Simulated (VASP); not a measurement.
A run of VASP 6.6.1 is set up as follows.

INCAR

```
ALGO     = Normal         # electronic algorithm
EDIFF    = 1E-6           # SCF threshold, eV
ENCUT    = 600            # plane-wave cutoff, eV
GGA      = PE             # functional
GGA_COMPAT= F            
ISIF     = 2              # what is computed and relaxed
ISMEAR   = 0              # smearing method
LASPH    = T              # aspherical terms in the spheres
LCHARG   = F              # write CHGCAR
LREAL    = F              # projectors in reciprocal space
LWAVE    = F              # write WAVECAR
NBANDS   = 20             # bands
NELM     = 120            # most SCF steps
PREC     = Accurate       # precision mode
SIGMA    = 0.2            # smearing width, eV
```

File KPOINTS:

```
k-points
0
Gamma
  5 5 5
```

POSCAR

```
Te3O
1.0
    0.0000000000      3.5580896213      3.5580896213
    3.5580896213      0.0000000000      3.5580896213
    3.5580896213      3.5580896213      0.0000000000
Te O
3 1
Direct
    0.2500000000      0.2500000000      0.2500000000
    0.7500000000      0.7500000000      0.7500000000
    0.5000000000      0.5000000000      0.5000000000
    0.0000000000      0.0000000000      0.0000000000
```

Potentials or basis: VASP PAW PBE potentials, release 64 (Te, O).

Run with:

```console
$ cat potpaw_PBE.64/Te/POTCAR potpaw_PBE.64/O/POTCAR > POTCAR
$ mpirun -np 1 vasp_std > vasp.out
```

Question: Estimate the band gap on the k mesh.

Answer: Zero (bands 12 and 13 overlap by 2.41 eV).

Question: Predict the pressure.

Answer: 0.0 GPa.

Caveat: spin-orbit coupling is left out, which moves the levels of the heavy elements.

Run time: the PBE single point behind this (4 atoms in its input) took 61 s of wall time on one MPI rank of Intel Xeon 8481C. The host was shared with other jobs.
